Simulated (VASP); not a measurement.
# C in VASP: a series of runs

Runs on C. Level: PBE. Tasks: single point.

Everything below comes from runs of VASP 6.6.1. Logs are shortened: lines on timing, memory, paths and dates and some standing lists are left out, and cuts for length are marked.

## Step 1: The cell of the first run

The cell holds a slab with vacuum, 2 atoms: a = 2.393 Å, b = 2.393 Å, c = 16.000 Å, α = 90.00°, β = 90.00°, γ = 120.00°.

## Step 2: Single point, PBE (plane stretched by 0.97)

Contents of INCAR:

```
PREC = Accurate
ENCUT = 520
EDIFF = 1E-6
ISMEAR = -1
SIGMA = 0.05
LREAL = F
LASPH = T
NELM = 120
ALGO = Normal
ISIF = 2
LWAVE = F
LCHARG = F
LDIPOL = T
IDIPOL = 3
DIPOL = 0.5 0.5 0.500
GGA = PE
NBANDS = 11
GGA_COMPAT = F
NELMDL = -8
```

Contents of KPOINTS:

```
Automatic mesh
0
Gamma
  18 18 1
```

Contents of POSCAR:

```
C
1.0
    2.3925204364      0.0000000000      0.0000000000
   -1.1962602182      2.0719834770      0.0000000000
    0.0000000000      0.0000000000     16.0000000000
C
2
Direct
    0.3333333333      0.6666666667      0.5000000168
    0.6666666667      0.3333333333      0.4999999832
```

Potentials or basis: VASP PAW PBE potentials, release 64 (C).

Started as:

```
cat potpaw_PBE.64/C/POTCAR > POTCAR
mpirun -np 1 vasp_std > vasp.out
```

OUTCAR:

```text
PREC = Accurate
   ENCUT = 520
   EDIFF = 1E-6
   ISMEAR = -1
   LREAL = F
   LASPH = T
   NELM = 120
   ISIF = 2
   GGA = PE
   NELMDL = -8

 ion  position               nearest neighbor table
   1  0.333  0.667  0.500-   2 1.38   2 1.38   2 1.38
   2  0.667  0.333  0.500-   1 1.38   1 1.38   1 1.38

  LATTYP: Found a hexagonal cell.
 ALAT       =     2.3925204364
 C/A-ratio  =     6.6875081845

  Lattice vectors:

 A1 = (   2.3925204364,   0.0000000000,   0.0000000000)
 A2 = (  -1.1962602182,   2.0719834770,   0.0000000000)
 A3 = (   0.0000000000,   0.0000000000,  16.0000000000)

Analysis of symmetry for initial positions (statically):
=====================================================================
 Subroutine PRICEL returns:
 Original cell was already a primitive cell.

 Routine SETGRP: Setting up the symmetry group for a
 hexagonal supercell.

 Subroutine GETGRP returns: Found 24 space group operations
 (whereof 24 operations were pure point group operations)
 out of a pool of 24 trial point group operations.

The static configuration has the point symmetry D_6h.

Analysis of symmetry for dynamics (positions and initial velocities):
=====================================================================
 Subroutine PRICEL returns:
 Original cell was already a primitive cell.

 Routine SETGRP: Setting up the symmetry group for a
 hexagonal supercell.

 Subroutine GETGRP returns: Found 24 space group operations
 (whereof 24 operations were pure point group operations)
 out of a pool of 24 trial point group operations.

The dynamic configuration has the point symmetry D_6h.

 Subroutine INISYM returns: Found 24 space group operations
 (whereof 24 operations are pure point group operations),
 and found     1 'primitive' translations

----------------------------------------------------------------------------------------

                                     Primitive cell

  volume of cell :      79.3162

  direct lattice vectors                    reciprocal lattice vectors
     2.392520436  0.000000000  0.000000000     0.417969262  0.241314666  0.000000000
    -1.196260218  2.071983477  0.000000000     0.000000000  0.482629331  0.000000000
     0.000000000  0.000000000 16.000000000     0.000000000  0.000000000  0.062500000

  length of vectors
     2.392520436  2.392520436 16.000000000     0.482629331  0.482629331  0.062500000

  position of ions in fractional coordinates (direct lattice)
     0.333333333  0.666666667  0.500000017
     0.666666667  0.333333333  0.499999983
[... 93 lines left out ...]
   EFERMI_NEDOS =   21; number of points for ismear=-14 and -15
   IALGO  =     38    algorithm
   IMIX   =      4    mixing-type and parameters
     AMIX     =   0.40;   BMIX     =  1.00
     AMIX_MAG =   1.60;   BMIX_MAG =  1.00
  volume/ion in A,a.u.               =      39.66       267.63
  Fermi-wavevector in a.u.,A,eV,Ry     =   0.762051  1.440068  7.901204  0.580722
  Thomas-Fermi vector in A             =   1.861427
   LORBIT       =      0    0 simple, 1 ext, 2 COOP (PROOUT), +10 PAW based schemes
   GGA     = PE    functional components
   LHFCALC =     F    Hartree Fock is set to
   AEXX    =    0.0000 exact exchange contribution
   IVDW    =     0    specifies the selected vdW correction
   LEPSILON=     F    determine dielectric tensor
   LRPA    =     F    only Hartree local field effects (RPA)
 non-spin polarized calculation
  energy-cutoff  :      520.00
  volume of cell :       79.32
 maximum number of plane-waves:      2177
 NGX is ok and might be reduce to    18
   NGX =  9   NGY =  9   NGZ = 59

 dipolmoment           0.000000      0.000000      0.000000 electrons x Angstroem

 number of electron       8.0000002 magnetization

 dipolmoment           0.000000      0.000000     -0.000000 electrons x Angstroem

 Free energy of the ion-electron system (eV)
  ---------------------------------------------------
  ext. energy  EPLUGINS =         0.00000000
  ---------------------------------------------------
  free energy    TOTEN  =       -18.31216223 eV

  energy without entropy =      -18.31130649  energy(sigma->0) =      -18.31173436

 E-fermi :  -2.0355     XC(G=0):  -2.7333

 val. band max:       -2.0355327896   @ k =   0.3333   0.3333   0.0000
 cond. band min:      -2.0355327846   @ k =   0.3333   0.3333   0.0000
 fundamental gap:      0.0000000050
 Fermi energy:        -2.0355327887

 k-point     1 :       0.0000    0.0000    0.0000
  band No.  band energies     occupation
      1     -22.2980      2.00000
      2     -10.2838      2.00000
      3      -5.0344      2.00000
      4      -5.0344      2.00000
      5       0.9288      0.00000
      6       1.8123      0.00000
      7       2.2756      0.00000
      8       3.9065      0.00000
      9       4.5612      0.00000
     10       6.8815      0.00000
     11       6.8815      0.00000
[... 309 lines left out ...]
 k-point    24 :       0.3889    0.1111    0.0000
  band No.  band energies     occupation
      1     -17.3250      2.00000
      2     -14.6686      2.00000
      3      -9.5649      2.00000
      4      -4.7758      2.00000
      5       0.2100      0.00000
      6       7.5318      0.00000
      7       7.9595      0.00000
      8       8.8106      0.00000
      9       9.4707      0.00000
     10      10.7594      0.00000
     11      11.4629      0.00000

 [... further k-points ...]

------------------------ aborting loop because EDIFF is reached ----------------------------------------

 vacuum level on the upper side and lower side of the slab       (xc-potential included)        -0.200        -0.200

  FORCE on cell =-STRESS in cart. coord.  units (eV):
  Direction    XX          YY          ZZ          XY          YZ          ZX
  --------------------------------------------------------------------------------------
  -------------------------------------------------------------------------------------
  Total        4.5389113      4.5389113     -0.0120302     -0.0000000     -0.0000000      0.0000000
  in kB       91.6854345     91.6854345     -0.2430093     -0.0000000     -0.0000000      0.0000000
  external PRESSURE =      61.0426199 kB  Pullay stress =       0.0000000 kB

 VOLUME and BASIS-vectors are now :
 -----------------------------------------------------------------------------
  energy-cutoff  :      520.00
  volume of cell :       79.32
      direct lattice vectors                 reciprocal lattice vectors
     2.392520436  0.000000000  0.000000000     0.417969262  0.241314666  0.000000000
    -1.196260218  2.071983477  0.000000000     0.000000000  0.482629331  0.000000000
     0.000000000  0.000000000 16.000000000     0.000000000  0.000000000  0.062500000

 POSITION                                       TOTAL-FORCE (eV/Angst)
 -----------------------------------------------------------------------------------
     -0.00000      1.38132      8.00000        -0.000000      0.000000      0.000000
      1.19626      0.69066      8.00000         0.000000     -0.000000      0.000000
 -----------------------------------------------------------------------------------
    total drift:                               -0.000000      0.000000     -0.000000

  FREE ENERGIE OF THE ION-ELECTRON SYSTEM (eV)
  ---------------------------------------------------
  free  energy   TOTEN  =       -18.3121622285 eV

  energy  without entropy=      -18.3113064904  energy(sigma->0) =      -18.31173436

 vacuum level on the upper side and lower side of the slab         1.838         1.838
```

OSZICAR:

```text
N       E                     dE             d eps       ncg     rms          rms(c)
DAV:   1     0.451329425288E+02    0.45133E+02   -0.34667E+03   838   0.539E+02
DAV:   2    -0.163069648584E+02   -0.61440E+02   -0.54184E+02  1108   0.131E+02
DAV:   3    -0.199390394484E+02   -0.36321E+01   -0.36239E+01  1121   0.361E+01
[... 13 lines left out ...]
DAV:  17    -0.183120137461E+02   -0.41371E-03   -0.88446E-05   872   0.281E-02    0.115E-02
DAV:  18    -0.183121395450E+02   -0.12580E-03   -0.12702E-05   924   0.128E-02    0.361E-03
DAV:  19    -0.183121508273E+02   -0.11282E-04   -0.43367E-07   955   0.341E-03    0.331E-03
DAV:  20    -0.183121617384E+02   -0.10911E-04   -0.36109E-07   860   0.256E-03    0.365E-04
DAV:  21    -0.183121622285E+02   -0.49005E-06   -0.76546E-09   993   0.443E-04
   1 F= -.18312162E+02 E0= -.18311734E+02  d E =-.855738E-03
```

stdout:

```text
POSCAR found type information on POSCAR C
 POSCAR found :  1 types and       2 ions
 scaLAPACK will be used
 LDA part: xc-table for (Slater+PW92), standard interpolation
 POSCAR, INCAR and KPOINTS ok, starting setup
 FFT: planning ... GRIDC
 FFT: planning ... GRID_SOFT
 FFT: planning ... GRID
 WAVECAR not read
 entering main loop
```

Wall time 36 s (1 thread of Intel Xeon (Emerald Rapids), shared host); peak memory 0.18 GiB.

What came out:

| Property | Result |
| --- | --- |
| Free energy | -18.3122 eV |
| Band gap on the k mesh | zero (filled and empty bands touch) |

Levels at points of the mesh, in eV from the Fermi level:
```tsv
k point	band 1	band 2	band 3	band 4	band 5	band 6	band 7	band 8
(0.00, 0.00, 0.00)	-20.26	-8.25	-3.00	-3.00	2.96	3.85	4.31	5.94
(0.50, 0.00, 0.00)	-14.59	-13.84	-6.67	-2.54	1.71	8.28	11.33	11.47
```

Caveat: the cell differs from its parent crystal (plane stretched by 0.97).

## Step 3: Single point, PBE (plane stretched by 0.97)

Contents of INCAR:

```
SYSTEM = C
  ALGO = Normal
  DIPOL = 0.5 0.5 0.500
  EDIFF = 1E-6
  ENCUT = 520
  GGA = PE
  GGA_COMPAT = .False.
  IDIPOL = 3
  ISIF = 2
  ISMEAR = -1
  LASPH = .True.
  LCHARG = .False.
  LDIPOL = .True.
  LREAL = .False.
  LWAVE = .False.
  NBANDS = 11
  NELM = 120
  NELMDL = -8
  PREC = Accurate
  SIGMA = 0.05
```

Contents of KPOINTS:

```
k-points
0
Gamma
  18 18 1
  0 0 0
```

POSCAR is that of step 2.

Potentials or basis: VASP PAW PBE potentials, release 64 (C).

Started as:

```
cat potpaw_PBE.64/C/POTCAR > POTCAR
mpirun -np 1 vasp_std > vasp.out
```

Run time: 42 s. Hardware: 1 thread of Intel Xeon 8481C, shared host; peak memory 0.18 GiB.

The run converged. Its results:

```
Free energy            : -18.3122 eV
Band gap on the k mesh : zero (filled and empty bands touch)
```

Levels at points of the mesh, in eV from the Fermi level:
```csv
k point,band 1,band 2,band 3,band 4,band 5,band 6,band 7,band 8
"(0.00, 0.00, 0.00)",-20.26,-8.25,-3.00,-3.00,2.96,3.85,4.31,5.94
"(0.50, 0.00, 0.00)",-14.59,-13.84,-6.67,-2.54,1.71,8.28,11.33,11.47
```

Caveat: the cell differs from its parent crystal (plane stretched by 0.97).

## Step 4: Single point, PBE

This run uses another cell than the first one.

Contents of INCAR:

```
PREC = Accurate
ENCUT = 520
EDIFF = 1E-6
ISMEAR = -1
SIGMA = 0.05
LREAL = F
LASPH = T
NELM = 120
ALGO = Normal
ISIF = 2
LWAVE = F
LCHARG = F
LDIPOL = T
IDIPOL = 3
DIPOL = 0.5 0.5 0.500
GGA = PE
NBANDS = 11
GGA_COMPAT = F
NELMDL = -8
```

Contents of KPOINTS:

```
regular mesh
0
Gamma
  18 18 1
```

Contents of POSCAR:

```
C
1.0
    2.4665159138      0.0000000000      0.0000000000
   -1.2332579569      2.1360654402      0.0000000000
    0.0000000000      0.0000000000     16.0000000000
C
2
Direct
    0.3333333333      0.6666666667      0.5000000168
    0.6666666667      0.3333333333      0.4999999832
```

Potentials or basis: VASP PAW PBE potentials, release 64 (C).

Started as:

```
cat potpaw_PBE.64/C/POTCAR > POTCAR
mpirun -np 1 vasp_std > vasp.out
```

OUTCAR:

```text
PREC = Accurate
   ENCUT = 520
   EDIFF = 1E-6
   ISMEAR = -1
   LREAL = F
   LASPH = T
   NELM = 120
   ISIF = 2
   GGA = PE
   NELMDL = -8

 ion  position               nearest neighbor table
   1  0.333  0.667  0.500-   2 1.42   2 1.42   2 1.42
   2  0.667  0.333  0.500-   1 1.42   1 1.42   1 1.42

  LATTYP: Found a hexagonal cell.
 ALAT       =     2.4665159138
 C/A-ratio  =     6.4868829390

  Lattice vectors:

[... 528 lines left out ...]
 vacuum level on the upper side and lower side of the slab       (xc-potential included)        -0.187        -0.187

  FORCE on cell =-STRESS in cart. coord.  units (eV):
  Direction    XX          YY          ZZ          XY          YZ          ZX
  --------------------------------------------------------------------------------------
  -------------------------------------------------------------------------------------
  Total        0.0767183      0.0767183     -0.0106181      0.0000000      0.0000000      0.0000000
  in kB        1.4581130      1.4581130     -0.2018091      0.0000000      0.0000000      0.0000000
  external PRESSURE =       0.9048056 kB  Pullay stress =       0.0000000 kB

 VOLUME and BASIS-vectors are now :
 -----------------------------------------------------------------------------
  energy-cutoff  :      520.00
  volume of cell :       84.30
      direct lattice vectors                 reciprocal lattice vectors
     2.466515914  0.000000000  0.000000000     0.405430184  0.234075226  0.000000000
    -1.233257957  2.136065440  0.000000000     0.000000000  0.468150451  0.000000000
     0.000000000  0.000000000 16.000000000     0.000000000  0.000000000  0.062500000

 POSITION                                       TOTAL-FORCE (eV/Angst)
 -----------------------------------------------------------------------------------
     -0.00000      1.42404      8.00000         0.000000     -0.000000      0.000000
      1.23326      0.71202      8.00000        -0.000000      0.000000      0.000000
 -----------------------------------------------------------------------------------
    total drift:                                0.000000     -0.000000     -0.000000

  FREE ENERGIE OF THE ION-ELECTRON SYSTEM (eV)
  ---------------------------------------------------
  free  energy   TOTEN  =       -18.4504807580 eV

  energy  without entropy=      -18.4496250179  energy(sigma->0) =      -18.45005289

 vacuum level on the upper side and lower side of the slab         1.791         1.791
```

OSZICAR:

```text
N       E                     dE             d eps       ncg     rms          rms(c)
DAV:   1     0.471963013197E+02    0.47196E+02   -0.32878E+03   814   0.536E+02
DAV:   2    -0.154178092844E+02   -0.62614E+02   -0.54363E+02  1102   0.126E+02
DAV:   3    -0.196699669330E+02   -0.42522E+01   -0.42424E+01  1080   0.379E+01
[... 13 lines left out ...]
DAV:  17    -0.184503439005E+02   -0.29605E-03   -0.54635E-05   902   0.223E-02    0.740E-03
DAV:  18    -0.184504658265E+02   -0.12193E-03   -0.11818E-05   913   0.108E-02    0.348E-03
DAV:  19    -0.184504718086E+02   -0.59821E-05   -0.31801E-07   978   0.305E-03    0.229E-03
DAV:  20    -0.184504804316E+02   -0.86230E-05   -0.27859E-07   852   0.207E-03    0.379E-04
DAV:  21    -0.184504807580E+02   -0.32634E-06   -0.46063E-09   968   0.376E-04
   1 F= -.18450481E+02 E0= -.18450053E+02  d E =-.855740E-03
```

stdout:

```text
POSCAR found type information on POSCAR C
 POSCAR found :  1 types and       2 ions
 scaLAPACK will be used
 LDA part: xc-table for (Slater+PW92), standard interpolation
 POSCAR, INCAR and KPOINTS ok, starting setup
 FFT: planning ... GRIDC
 FFT: planning ... GRID_SOFT
 FFT: planning ... GRID
 WAVECAR not read
 entering main loop
```

Run time: 46 s. Hardware: 1 thread of Intel Xeon 8481C, shared host; peak memory 0.18 GiB.

What came out:

| Property | Result |
| --- | --- |
| Free energy | -18.4505 eV |
| Band gap on the k mesh | zero (filled and empty bands touch) |

The gap in the log of VASP goes by the Fermi energy; the results here count the filled bands.